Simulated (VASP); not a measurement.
# SnO2 (Fm-3m) in VASP: elastic constants with PBEsol

Aim: the elastic constants of SnO2 with PBEsol.

Everything below comes from runs of VASP 6.6.1. Logs are shortened: lines on timing, memory, paths and dates and some standing lists are left out, and cuts for length are marked.

### 1 The cell of the first run

It takes space group Fm-3m (No. 225, cubic). The conventional cell has a = 5.085 Å, b = 5.085 Å, c = 5.085 Å, α = 90.00°, β = 90.00°, γ = 90.00°. Within 2.9 Å of Sn (site symmetry m-3m) lie 8 O at 2.20 Å. O (site symmetry -43m) has 4 Sn at 2.20 Å and 6 O at 2.54 Å within 2.9 Å.

### 2 Elastic constants, PBEsol

File INCAR:

```
SYSTEM = SnO2
ALGO = Normal
EDIFF = 1E-8
ENCUT = 600
GGA = PS
IBRION = 6
ISIF = 3
ISMEAR = 0
LASPH = .TRUE.
LCHARG = .FALSE.
LREAL = .FALSE.
LWAVE = .FALSE.
NELM = 80
NFREE = 2
NSW = 1
POTIM = 0.015
PREC = Accurate
SIGMA = 0.05
```

File KPOINTS:

```
k-points
0
G
  10 10 10
  0 0 0
```

File POSCAR:

```
SnO2
1.0
    0.0000000000      2.5425519447      2.5425519447
    2.5425519447      0.0000000000      2.5425519447
    2.5425519447      2.5425519447      0.0000000000
Sn O
1 2
Direct
    0.0000000000      0.0000000000      0.0000000000
    0.2500000000      0.2500000000      0.2500000000
    0.7500000000      0.7500000000      0.7500000000
```

Potentials or basis: VASP PAW PBE potentials, release 64 (Sn_d, O).

The run is started by

```bash
cat potpaw_PBE.64/Sn_d/POTCAR potpaw_PBE.64/O/POTCAR > POTCAR
mpirun -np 1 vasp_std > vasp.out
```

OUTCAR:

```text
SYSTEM = SnO2
   EDIFF = 1E-8
   ENCUT = 600
   GGA = PS
   IBRION = 6
   ISIF = 3
   ISMEAR = 0
   LASPH = .TRUE.
   LREAL = .FALSE.
   NELM = 80
   NFREE = 2
   NSW = 1
   POTIM = 0.015
   PREC = Accurate

 ion  position               nearest neighbor table
   1  0.000  0.000  0.000-   2 2.20   3 2.20   3 2.20   3 2.20   3 2.20   2 2.20   2 2.20   2 2.20

   2  0.250  0.250  0.250-   1 2.20   1 2.20   1 2.20   1 2.20
   3  0.750  0.750  0.750-   1 2.20   1 2.20   1 2.20   1 2.20

  LATTYP: Found a face centered cubic cell.
 ALAT       =     5.0851038894

  Lattice vectors:

 A1 = (   0.0000000000,   2.5425519447,   2.5425519447)
 A2 = (   2.5425519447,   0.0000000000,   2.5425519447)
 A3 = (   2.5425519447,   2.5425519447,   0.0000000000)

Analysis of symmetry for initial positions (statically):
=====================================================================
 Subroutine PRICEL returns:
 Original cell was already a primitive cell.

 Routine SETGRP: Setting up the symmetry group for a
 face centered cubic supercell.

 Subroutine GETGRP returns: Found 48 space group operations
 (whereof 48 operations were pure point group operations)
 out of a pool of 48 trial point group operations.

The static configuration has the point symmetry O_h .

Analysis of symmetry for dynamics (positions and initial velocities):
=====================================================================
 Subroutine PRICEL returns:
 Original cell was already a primitive cell.

 Routine SETGRP: Setting up the symmetry group for a
 face centered cubic supercell.

 Subroutine GETGRP returns: Found 48 space group operations
 (whereof 48 operations were pure point group operations)
 out of a pool of 48 trial point group operations.

The dynamic configuration has the point symmetry O_h .

 Subroutine INISYM returns: Found 48 space group operations
 (whereof 48 operations are pure point group operations),
 and found     1 'primitive' translations

----------------------------------------------------------------------------------------

                                     Primitive cell

  volume of cell :      32.8730

  direct lattice vectors                    reciprocal lattice vectors
     0.000000000  2.542551945  2.542551945    -0.196652816  0.196652816  0.196652816
     2.542551945  0.000000000  2.542551945     0.196652816 -0.196652816  0.196652816
     2.542551945  2.542551945  0.000000000     0.196652816  0.196652816 -0.196652816

  length of vectors
     3.595711443  3.595711443  3.595711443     0.340612669  0.340612669  0.340612669

  position of ions in fractional coordinates (direct lattice)
     0.000000000  0.000000000  0.000000000
     0.250000000  0.250000000  0.250000000
     0.750000000  0.750000000  0.750000000

  ion indices of the primitive-cell ions
   primitive index   ion index
                 1           1
                 2           2
                 3           3

----------------------------------------------------------------------------------------

[... 114 lines left out ...]
  ---------------------------------------------------
  ext. energy  EPLUGINS =         0.00000000
  ---------------------------------------------------
  free energy    TOTEN  =       -19.17947131 eV

  energy without entropy =      -19.17941240  energy(sigma->0) =      -19.17944186

------------------------ aborting loop because EDIFF is reached ----------------------------------------

  FORCE on cell =-STRESS in cart. coord.  units (eV):
  Direction    XX          YY          ZZ          XY          YZ          ZX
  --------------------------------------------------------------------------------------
  -------------------------------------------------------------------------------------
  Total        0.0782299      0.0782299      0.0782299     -0.0000000      0.0000000     -0.0000000
  in kB        3.8128005      3.8128005      3.8128005     -0.0000000      0.0000000     -0.0000000
  external PRESSURE =       3.8128005 kB  Pullay stress =       0.0000000 kB
[... 92 lines left out ...]
  FREE ENERGIE OF THE ION-ELECTRON SYSTEM (eV)
  ---------------------------------------------------
  free  energy   TOTEN  =       -19.1662512996 eV

  energy  without entropy=      -19.1662472262  energy(sigma->0) =      -19.16624926

[... ionic steps 4 to 14 ...]

--------------------------------------- Ionic step       15  -------------------------------------------

 number of electron      25.9999998 magnetization

------------------------ aborting loop because EDIFF is reached ----------------------------------------
[... 69 lines left out ...]
--------------------------------------- Ionic step       17  -------------------------------------------

 number of electron      26.0000000 magnetization

 Free energy of the ion-electron system (eV)
  ---------------------------------------------------
  ext. energy  EPLUGINS =         0.00000000
  ---------------------------------------------------
  free energy    TOTEN  =       -19.17832306 eV

  energy without entropy =      -19.17826386  energy(sigma->0) =      -19.17829346

 E-fermi :   7.8099     XC(G=0): -12.1415

 val. band max:        7.7359737355   @ k =   0.2000  -0.3000   0.5000
 cond. band min:       7.8372420016   @ k =   0.0000   0.0000   0.0000
 fundamental gap:      0.1012682661
 Fermi energy:         7.8098501059

 k-point     1 :       0.0000    0.0000    0.0000
  band No.  band energies     occupation
      1     -12.7089      2.00000
      2     -12.7082      2.00000
      3     -12.7080      2.00000
      4     -12.5501      2.00000
      5     -12.5500      2.00000
      6     -11.8689      2.00000
[... 457 lines left out ...]
      4     -12.5803      2.00000
      5     -12.5114      2.00000
      6     -10.4270      2.00000
[... 9 lines left out ...]
     16      18.5353      0.00000
     17      18.7527      0.00000

 [... further k-points ...]

------------------------ aborting loop because EDIFF is reached ----------------------------------------

  FORCE on cell =-STRESS in cart. coord.  units (eV):
  Direction    XX          YY          ZZ          XY          YZ          ZX
  --------------------------------------------------------------------------------------
  -------------------------------------------------------------------------------------
  Total        0.0854806      0.0789799      0.0789799      0.0000000      0.0432757      0.0000000
  in kB        4.1661846      3.8493522      3.8493522      0.0000000      2.1091876      0.0000000
  external PRESSURE =       3.9549630 kB  Pullay stress =       0.0000000 kB
[... 18 lines left out ...]
  FREE ENERGIE OF THE ION-ELECTRON SYSTEM (eV)
  ---------------------------------------------------
  free  energy   TOTEN  =       -19.1783230561 eV

  energy  without entropy=      -19.1782638593  energy(sigma->0) =      -19.17829346

 INTERNAL STRAIN TENSORS FROM STRAINED CELLS
 ============================================

 INTERNAL STRAIN TENSOR FOR ION    1 for displacements in x,y,z  (eV/Angst):
          X           Y           Z          XY          YZ          ZX
  --------------------------------------------------------------------------------
  x    -0.00000     0.00000     0.00000     0.00000    -0.00000    -0.00000
  y    -0.00000     0.00000     0.00000     0.00000     0.00000    -0.00000
  z     0.00000     0.00000     0.00000     0.00000     0.00000     0.00000

 INTERNAL STRAIN TENSORS FROM DISPLACED ATOMS
 ============================================

 INTERNAL STRAIN TENSOR FOR ION    1 for displacements in x,y,z  (eV/Angst):
          X           Y           Z          XY          YZ          ZX
  --------------------------------------------------------------------------------
  x     0.00000     0.00000     0.00000     0.00000     0.00000     0.00000
  y     0.00000     0.00000     0.00000     0.00000     0.00000     0.00000
  z     0.00000     0.00000     0.00000     0.00000     0.00000     0.00000

 INTERNAL STRAIN TENSOR FOR ION    3 for displacements in x,y,z  (eV/Angst):
          X           Y           Z          XY          YZ          ZX
  --------------------------------------------------------------------------------
  x    -0.00000    -0.00000    -0.00000     0.00000     2.88586     0.00000
  y     0.00000     0.00000     0.00000     0.00000     0.00000     2.88586
  z     0.00000     0.00000     0.00000     2.88586     0.00000     0.00000

 Eigenvectors and eigenvalues of the dynamical matrix
 ----------------------------------------------------

   1 f  =   15.557080 THz    97.748017 2PiTHz  518.928335 cm-1    64.338885 meV
             X         Y         Z           dx          dy          dz
      0.000000  0.000000  0.000000     0.000000    0.000000    0.000000
      1.271276  1.271276  1.271276     0.117187    0.691886   -0.086952
      3.813828  3.813828  3.813828    -0.117187   -0.691886    0.086952
[... 43 lines left out ...]
   9 f/i=    0.006308 THz     0.039632 2PiTHz    0.210399 cm-1     0.026086 meV
             X         Y         Z           dx          dy          dz
      0.000000  0.000000  0.000000    -0.272029    0.282285   -0.795889
      1.271276  1.271276  1.271276    -0.100033    0.103804   -0.292671
      3.813828  3.813828  3.813828    -0.100033    0.103804   -0.292671

--------------------------------------------------------------------------------------------------------

 ELASTIC MODULI CONTR FROM IONIC RELAXATION (kBar)
 Direction    XX          YY          ZZ          XY          YZ          ZX
 --------------------------------------------------------------------------------
 XX          -0.0000     -0.0000     -0.0000     -0.0000      0.0000     -0.0000
 YY          -0.0000     -0.0000     -0.0000     -0.0000      0.0000     -0.0000
 ZZ          -0.0000     -0.0000     -0.0000      0.0000      0.0000     -0.0000
 XY          -0.0000     -0.0000      0.0000    -51.2363     -0.0000      0.0000
 YZ           0.0000      0.0000      0.0000     -0.0000    -51.2363     -0.0000
 ZX          -0.0000     -0.0000     -0.0000      0.0000     -0.0000    -51.2363
 --------------------------------------------------------------------------------

 TOTAL ELASTIC MODULI (kBar)
 Direction    XX          YY          ZZ          XY          YZ          ZX
 --------------------------------------------------------------------------------
 XX        5054.1413    576.7092    576.7092     -0.0000      0.0000     -0.0000
 YY         576.7092   5054.1413    576.7092     -0.0000      0.0000     -0.0000
 ZZ         576.7092    576.7092   5054.1413     -0.0000      0.0000     -0.0000
 XY          -0.0000     -0.0000     -0.0000    178.1624     -0.0000      0.0000
 YZ           0.0000      0.0000      0.0000     -0.0000    178.1624     -0.0000
 ZX          -0.0000     -0.0000     -0.0000      0.0000     -0.0000    178.1624
 --------------------------------------------------------------------------------
```

Wall time 19 min (1 thread of Intel Xeon Platinum 8559C (Emerald Rapids), shared host); peak memory 0.42 GiB.

Results:

```
Elastic constants C11, C12, C44                         : 505, 58, 18 GPa
Voigt bulk modulus                                      : 207 GPa
Highest phonon frequency at Γ, LO-TO splitting left out : 519 cm⁻¹
```

Phonon frequencies in cm⁻¹ (negative: imaginary):
```csv
q point,frequencies
"(0.000, 0.000, 0.000)",0 0 0 314 314 314 519 519 519
```

Elastic tensor in Voigt notation (GPa, in the Cartesian axes of the cell as first typed):
```
505  58  58   0   0   0
 58 505  58   0   0   0
 58  58 505   0   0   0
  0   0   0  18   0   0
  0   0   0   0  18   0
  0   0   0   0   0  18
```

Clamped-ion elastic tensor (GPa):
```
505  58  58   0   0   0
 58 505  58   0   0   0
 58  58 505   0   0   0
  0   0   0  23   0   0
  0   0   0   0  23   0
  0   0   0   0   0  23
```

Caveat: the PAW data sets were made with another functional, which shifts forces and pressure a little; spin-orbit coupling is left out, which moves the levels of the heavy elements.
